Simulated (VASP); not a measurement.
## NbI: relaxation of cell and atoms with PBE

NbI:

```
CELL_PARAMETERS angstrom
0.00000 3.10292 3.10292
3.10292 0.00000 3.10292
3.10292 3.10292 0.00000
ATOMIC_POSITIONS crystal
Nb 0.00000 0.00000 0.00000
I 0.50000 0.50000 0.50000
```

```json
{
  "Program": "VASP 6.6.1",
  "Task": "relaxation of cell and atoms",
  "Functional": "PBE",
  "Potentials or basis": "VASP PAW PBE potentials, release 64 (Nb_sv, I)",
  "Cutoff": "500 eV",
  "k mesh": "5 × 5 × 5",
  "Occupations": "methfessel-paxton, width 0.005 eV",
  "Spin": "no spin polarisation",
  "Dipole correction": "no",
  "Further INCAR settings": "ALGO = Normal; EDIFF = 1e-07; IBRION = 2; EDIFFG = -0.01; NSW = 60; ISIF = 3"
}
```

| Item | Value |
| --- | --- |
| Relaxed volume | 23.87 Å³/atom |
| Relaxed cell | a = 4.072 Å, b = 4.072 Å, c = 4.072 Å, α = 60.00°, β = 60.00°, γ = 60.00° |
| Space group after relaxing (to 0.1 Å) | Fm-3m (No. 225) |
| Energy gained by relaxing | 235.7 meV/atom |
| Ionic steps | 6 |
| Pressure after relaxing | 0.0 GPa |
| Band gap on the k mesh | zero (bands 10 and 11 overlap by 2.01 eV) |

The path:
```
step  energy change (eV)  largest force (eV/Å)  pressure (GPa)  volume (Å³)
   1              0.0000                0.0000          -10.07        59.75
   2             -0.4223                0.0000            5.97        44.94
   3             -0.4714                0.0000           -0.20        47.86
   4             -0.4714                0.0000            0.19        47.64
   5             -0.4714                0.0000           -0.13        47.83
   6             -0.4715                0.0000            0.00        47.75
```

Final structure:
```yaml
crystal:
  lattice:
    - [0.00000, 2.87947, 2.87947]
    - [2.87947, 0.00000, 2.87947]
    - [2.87947, 2.87947, 0.00000]
  atoms:
    - { symbol: Nb, position: [0.00000, 0.00000, 0.00000] }
    - { symbol: I, position: [0.50000, 0.50000, 0.50000] }
```

Levels at points of the mesh, in eV from the Fermi level:
```tsv
k point	band 7	band 8	band 9	band 10	band 11	band 12	band 13	band 14
(0.00, 0.00, 0.00)	-3.87	-3.87	-1.50	-1.50	-1.50	-1.19	-1.19	0.91
```

Run time: 58 s on 1 thread of Intel(R) Xeon(R) Processor (Emerald Rapids), with other jobs on the host, peak memory 0.19 GiB.

Caveat: the volume moved by over 15 % at a fixed basis, so the end points are rough; spin-orbit coupling is left out, which moves the levels of the heavy elements.
